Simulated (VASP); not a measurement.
# MnNiF5 (Immm) in VASP: single point with r2SCAN

Aim: the single point of MnNiF5 with r2SCAN.

All numbers are computed with VASP 6.6.1; they aren't measurements. Logs are shortened: lines on timing, memory, paths and dates and some standing lists are left out, and cuts for length are marked.

### 1 The cell of the first run

Symmetry: Immm, No. 71, orthorhombic system. Conventional cell: a = 3.510 Å, b = 6.120 Å, c = 7.329 Å, α = 90.00°, β = 90.00°, γ = 90.00°. Mn (site symmetry mmm) has 6 F at 1.89 to 2.17 Å within 2.5 Å. Ni (site symmetry mmm) has 6 F at 1.75 to 1.78 Å within 2.3 Å. F (site symmetry mm2) has 1 Ni at 1.77 Å and 1 Mn at 1.89 Å and 4 F at 2.50 to 2.51 Å within 2.6 Å. Within 2.3 Å of F (site symmetry mmm) lie 2 Ni at 1.75 Å. F (site symmetry m2m) has 1 Ni at 1.78 Å and 2 Mn at 2.17 Å within 2.4 Å.

### 2 Single point, r2SCAN

Input file POSCAR:

```
MnNiF5
1.0
    0.0000000000      0.0000000000      3.5097550100
    3.6647014700     -3.0599608100      1.7548780000
    3.6647014700      3.0599608100     -1.7548780000
Mn Ni F
1 1 5
Direct
    0.0000000000      0.0000000000      0.0000000000
    0.0000000000      0.5000000000      0.5000000000
    0.0000000000      0.7420000000      0.7420000000
    0.0000000000      0.2580000000      0.2580000000
    0.5000000000      0.5000000000      0.5000000000
    0.7090000000      0.7910000000      0.2090000000
    0.2910000000      0.2090000000      0.7910000000
```

Input file INCAR.step1:

```
  PREC = Accurate
  ENCUT = 520
  ISMEAR = -5
  SIGMA = 0.1
  LREAL = False
  LASPH = True
  NELM = 100
  LMAXMIX = 4
  GGA = PE
  ALGO = Normal
  EDIFF = 1E-4
  LWAVE = True
  LCHARG = False
```

Input file INCAR.step2:

```
  PREC = Accurate
  ENCUT = 520
  EDIFF = 1E-6
  ISMEAR = -1
  SIGMA = 0.1
  LREAL = False
  LASPH = True
  NELM = 100
  ALGO = Normal
  ISIF = 2
  LWAVE = False
  LCHARG = False
  LMAXMIX = 4
  METAGGA = R2SCAN
  LMIXTAU = True
  LORBIT = 11
  ISTART = 1
```

Input file KPOINTS:

```
regular mesh
0
Gamma
  7 7 7
```

Potentials or basis: VASP PAW PBE potentials, release 64 (Mn_pv, Ni, F).

The run is started by

```sh
$ cat potpaw_PBE.64/Mn_pv/POTCAR potpaw_PBE.64/Ni/POTCAR potpaw_PBE.64/F/POTCAR > POTCAR
$ cp INCAR.step1 INCAR
$ mpirun -np 1 vasp_std > vasp.out
$ cp INCAR.step2 INCAR
$ mpirun -np 1 vasp_std > vasp.out
```

OUTCAR:

```text
PREC = Accurate
   ENCUT = 520
   EDIFF = 1E-6
   ISMEAR = -1
   LREAL = False
   LASPH = True
   NELM = 100
   ISIF = 2
   METAGGA = R2SCAN
   LORBIT = 11
   ISTART = 1

 ion  position               nearest neighbor table
   1  0.000  0.000  0.000-   3 1.89   4 1.89   6 2.17   7 2.17   7 2.17   6 2.17
   2  0.000  0.500  0.500-   5 1.75   5 1.75   3 1.77   4 1.77   7 1.78   6 1.78
   3  0.000  0.742  0.742-   2 1.77   1 1.89
   4  0.000  0.258  0.258-   2 1.77   1 1.89
   5  0.500  0.500  0.500-   2 1.75   2 1.75
   6  0.709  0.791  0.209-   2 1.78   1 2.17   1 2.17
   7  0.291  0.209  0.791-   2 1.78   1 2.17   1 2.17

  LATTYP: Found a body centered orthorhombic cell.
 ALAT       =     3.5097550100
 B/A-ratio  =     1.7436891186
 C/A-ratio  =     2.0882947440

  Lattice vectors:

 A1 = (  -3.6647014700,   3.0599608100,  -1.7548780000)
 A2 = (  -3.6647014700,  -3.0599608100,   1.7548780000)
 A3 = (   3.6647014700,   3.0599608100,   1.7548770100)

Analysis of symmetry for initial positions (statically):
=====================================================================
 Subroutine PRICEL returns:
 Original cell was already a primitive cell.

 Routine SETGRP: Setting up the symmetry group for a
 body centered orthorhombic supercell.

 Subroutine GETGRP returns: Found  8 space group operations
 (whereof  8 operations were pure point group operations)
 out of a pool of  8 trial point group operations.

The static configuration has the point symmetry D_2h.

Analysis of symmetry for dynamics (positions and initial velocities):
=====================================================================
 Subroutine PRICEL returns:
 Original cell was already a primitive cell.

 Routine SETGRP: Setting up the symmetry group for a
 body centered orthorhombic supercell.

 Subroutine GETGRP returns: Found  8 space group operations
 (whereof  8 operations were pure point group operations)
 out of a pool of  8 trial point group operations.

The dynamic configuration has the point symmetry D_2h.

 Subroutine INISYM returns: Found  8 space group operations
 (whereof  8 operations are pure point group operations),
 and found     1 'primitive' translations

----------------------------------------------------------------------------------------

                                     Primitive cell

  volume of cell :      78.7157

  direct lattice vectors                    reciprocal lattice vectors
     0.000000000  0.000000000  3.509755010     0.000000000  0.163400832  0.284920172
     3.664701470 -3.059960810  1.754878000     0.136436761 -0.163400786  0.000000000
     3.664701470  3.059960810 -1.754878000     0.136436761  0.163400786  0.000000000

  length of vectors
     3.509755010  5.086550287  5.086550287     0.328449899  0.212872747  0.212872747

  position of ions in fractional coordinates (direct lattice)
     0.000000000  0.000000000  0.000000000
     0.000000000  0.500000000  0.500000000
     0.000000000  0.742000000  0.742000000
     0.000000000  0.258000000  0.258000000
     0.500000000  0.500000000  0.500000000
     0.709000000  0.791000000  0.209000000
     0.291000000  0.209000000  0.791000000

  ion indices of the primitive-cell ions
   primitive index   ion index
                 1           1
                 2           2
                 3           3
                 4           4
                 5           5
                 6           6
                 7           7

----------------------------------------------------------------------------------------

 KPOINTS: regular mesh

Automatic generation of k-mesh.
 Grid dimensions read from file:
 generate k-points for:    7    7    7

 Generating k-lattice:

  Cartesian coordinates                     Fractional coordinates (reciprocal lattice)
     0.000000000  0.023342976  0.040702882     0.142857143  0.000000000  0.000000000
     0.019490966 -0.023342969  0.000000000     0.000000000  0.142857143  0.000000000
     0.019490966  0.023342969  0.000000000     0.000000000  0.000000000  0.142857143

  Length of vectors
     0.046921414  0.030410392  0.030410392

  Shift w.r.t. Gamma in fractional coordinates (k-lattice)
     0.000000000  0.000000000  0.000000000

 Subroutine IBZKPT returns following result:
 ===========================================

 Found     64 irreducible k-points:

 Following reciprocal coordinates:
            Coordinates               Weight
  0.000000  0.000000  0.000000      1.000000
  0.142857 -0.000000  0.000000      4.000000
  0.285714  0.000000  0.000000      4.000000
  0.428571 -0.000000  0.000000      4.000000
  0.000000  0.142857  0.000000      4.000000
  0.142857  0.142857  0.000000      4.000000
[... 16 lines left out ...]
 -0.428571  0.428571 -0.000000      8.000000
 -0.285714  0.428571  0.000000      8.000000
 [... further k-points ...]
   k-points           NKPTS =     64   k-points in BZ     NKDIM =     64   number of bands    NBANDS=     34
   number of dos      NEDOS =    301   number of ions     NIONS =      7
   total plane-waves  NPLWV =  44800
   dimension x,y,z NGX =    28 NGY =   40 NGZ =   40
   dimension x,y,z NGXF=    56 NGYF=   80 NGZF=   80
   ions per type =               1   1   5
   NGX,Y,Z   is equivalent  to a cutoff of  13.26, 13.07, 13.07 a.u.
   NGXF,Y,Z  is equivalent  to a cutoff of  26.53, 26.15, 26.15 a.u.
 SYSTEM =  unknown system
   PREC   = accura    normal or accurate (medium, high low for compatibility)
   ISTART =      1    job   : 0-new  1-cont  2-samecut
   ICHARG =      0    charge: 1-file 2-atom 10-const
   ISPIN  =      1    spin polarized calculation?
   LNONCOLLINEAR =      F non collinear calculations
   LSORBIT =      F    spin-orbit coupling
   LASPH  =      T    aspherical Exc in radial PAW
   ENCUT  =  520.0 eV  38.22 Ry    6.18 a.u.   6.53  9.46  9.46*2*pi/ulx,y,z
   NELM   =    100;   NELMIN=  2; NELMDL=  0     # of ELM steps
   EDIFF  = 0.1E-05   stopping-criterion for ELM
   LREAL  =      F    real-space projection
   EDIFFG = 0.1E-04   stopping-criterion for IOM
   NSW    =      0    number of steps for IOM
   IBRION =     -1    ionic relax: 0-MD 1-quasi-New 2-CG
   NFREE  =      0    steps in history (QN), initial steepest desc. (CG)
   ISIF   =      2    stress and relaxation
   ISYM   =      2    0-nonsym 1-usesym 2-fastsym
   POTIM  = 0.5000    time-step for ionic-motion
   TEBEG  =    0.0;   TEEND  =   0.0 temperature during run
   PSTRESS=    0.0 pullay stress
   NELECT =      58.0000    total number of electrons
   NUPDOWN=      -1.0000    fix difference up-down
   EMIN   =  10.00;   EMAX   =-10.00  energy-range for DOS
   EFERMI =   0.00;   METHOD = LEGACY
   ISMEAR =    -1;   SIGMA  =   0.10  broadening in eV -4-tet -1-fermi 0-gaus
   EFERMI_NEDOS =   21; number of points for ismear=-14 and -15
   IALGO  =     38    algorithm
   IMIX   =      4    mixing-type and parameters
     AMIX     =   0.40;   BMIX     =  1.00
     AMIX_MAG =   1.60;   BMIX_MAG =  1.00
  volume/ion in A,a.u.               =      11.25        75.89
  Fermi-wavevector in a.u.,A,eV,Ry     =   1.478644  2.794233 29.747632  2.186389
  Thomas-Fermi vector in A             =   2.592900
   LORBIT       =     11    0 simple, 1 ext, 2 COOP (PROOUT), +10 PAW based schemes
   METAGGA = R2SCAN    functional components
   LHFCALC =     F    Hartree Fock is set to
   AEXX    =    0.0000 exact exchange contribution
   IVDW    =     0    specifies the selected vdW correction
   LEPSILON=     F    determine dielectric tensor
   LRPA    =     F    only Hartree local field effects (RPA)
 non-spin polarized calculation
  energy-cutoff  :      520.00
  volume of cell :       78.72
 maximum number of plane-waves:      2161
 NGX is ok and might be reduce to    28

 number of electron      58.0000005 magnetization

 Free energy of the ion-electron system (eV)
  ---------------------------------------------------
  ext. energy  EPLUGINS =         0.00000000
  ---------------------------------------------------
  free energy    TOTEN  =       -53.93825285 eV

  energy without entropy =      -53.59793048  energy(sigma->0) =      -53.76809167

 E-fermi :   2.6173     XC(G=0): -10.8604

 val. band max:        2.6158719158   @ k =   0.0000   0.2857   0.1429
 cond. band min:       2.6191869571   @ k =   0.2857   0.0000   0.0000
 fundamental gap:      0.0033150413
 Fermi energy:         2.6173225995

 k-point     1 :       0.0000    0.0000    0.0000
  band No.  band energies     occupation
      1     -47.3960      2.00000
      2     -47.0660      2.00000
      3     -47.0634      2.00000
      4     -23.9385      2.00000
      5     -23.1253      2.00000
      6     -22.9719      2.00000
[... 26 lines left out ...]
     33       5.0099      0.00000
     34       7.3628      0.00000

 k-point     2 :       0.1429   -0.0000    0.0000
  band No.  band energies     occupation
      1     -47.3959      2.00000
      2     -47.0681      2.00000
      3     -47.0632      2.00000
      4     -23.8542      2.00000
      5     -23.1699      2.00000
      6     -22.9351      2.00000
[... 26 lines left out ...]
     33       4.9999      0.00000
     34       7.8471      0.00000
[... 775 lines left out ...]
     33       4.6893      0.00000
     34      10.9961      0.00000

 k-point    24 :      -0.2857    0.4286    0.0000
  band No.  band energies     occupation
      1     -47.3957      2.00000
      2     -47.0731      2.00000
      3     -47.0624      2.00000
      4     -23.5721      2.00000
      5     -23.2600      2.00000
      6     -22.8961      2.00000
[... 26 lines left out ...]
     33       4.5627      0.00000
     34      10.0262      0.00000

 [... further k-points ...]

------------------------ aborting loop because EDIFF is reached ----------------------------------------

  FORCE on cell =-STRESS in cart. coord.  units (eV):
  Direction    XX          YY          ZZ          XY          YZ          ZX
  --------------------------------------------------------------------------------------
  -------------------------------------------------------------------------------------
  Total        6.0870235      4.6570391      3.5762031      0.0000000     -0.0000008      0.0000000
  in kB      123.8951462     94.7892744     72.7899619      0.0000000     -0.0000153      0.0000000
  external PRESSURE =      97.1581275 kB  Pullay stress =       0.0000000 kB

 VOLUME and BASIS-vectors are now :
 -----------------------------------------------------------------------------
  energy-cutoff  :      520.00
  volume of cell :       78.72
      direct lattice vectors                 reciprocal lattice vectors
     0.000000000  0.000000000  3.509755010     0.000000000  0.163400832  0.284920172
     3.664701470 -3.059960810  1.754878000     0.136436761 -0.163400786  0.000000000
     3.664701470  3.059960810 -1.754878000     0.136436761  0.163400786  0.000000000

 POSITION                                       TOTAL-FORCE (eV/Angst)
 -----------------------------------------------------------------------------------
      0.00000      0.00000      0.00000        -0.000000     -0.000000      0.000000
      3.66470      0.00000      0.00000        -0.000000      0.000000      0.000000
      5.43842      0.00000      0.00000         2.638829      0.000000      0.000000
      1.89099      0.00000      0.00000        -2.638829      0.000000      0.000000
      3.66470      0.00000      1.75488         0.000000      0.000000      0.000000
      3.66470     -1.78090      3.50976        -0.000000     -3.078042      0.000000
      3.66470      1.78090     -0.00000        -0.000000      3.078042     -0.000000
 -----------------------------------------------------------------------------------
    total drift:                                0.000000      0.000000     -0.000000

  FREE ENERGIE OF THE ION-ELECTRON SYSTEM (eV)
  ---------------------------------------------------
  free  energy   TOTEN  =       -53.9382528491 eV

  energy  without entropy=      -53.5979304841  energy(sigma->0) =      -53.76809167

 total charge

# of ion       s       p       d       tot
------------------------------------------
    1        0.178   6.167   4.967  11.312
    2        0.467   0.819   8.354   9.640
    3        1.741   4.408   0.000   6.149
    4        1.741   4.408   0.000   6.149
    5        1.751   4.430   0.000   6.181
    6        1.741   4.382   0.000   6.123
    7        1.741   4.382   0.000   6.123
--------------------------------------------------
tot          9.361  28.995  13.321  51.678
```

Run time: 9.4 min. Hardware: 1 thread of Intel Xeon 6975P-C (Granite Rapids), shared host; peak memory 0.31 GiB.

What came out:

```
Free energy                                           : -53.9383 eV
Pressure                                              : 9.7 GPa
Largest force                                         : 3.078 eV/Å
Band gap on the k mesh                                : zero (bands 29 and 30 overlap by 0.11 eV)
Valence electrons inside the program's atomic spheres : Mn 11.31; Ni 9.64; F 6.15, 6.18, 6.12 (each value once)
```

Forces on the atoms (eV/Å):
```
Mn   0.000  0.000  0.000
Ni   0.000  0.000  0.000
F    2.639  0.000  0.000
F   -2.639  0.000  0.000
F    0.000  0.000  0.000
F    0.000 -3.078  0.000
F    0.000  3.078  0.000
```

Levels at points of the mesh, in eV from the Fermi level:
```csv
k point,band 27,band 28,band 29,band 30,band 31,band 32
"(0.00, 0.00, 0.00)",-1.15,-0.71,-0.24,-0.10,0.08,1.69
```

Caveat: the stress differs along the axes, from 7 to 12 GPa; the PAW data sets were made with another functional, which shifts forces and pressure a little; the run has no spin polarisation; semilocal functionals often make such compounds metallic where correlation or magnetic order opens a gap, which also shifts bond lengths. With open d or f shells a metallic result of r2SCAN can be an artefact of self-interaction; +U or a hybrid may open a gap.
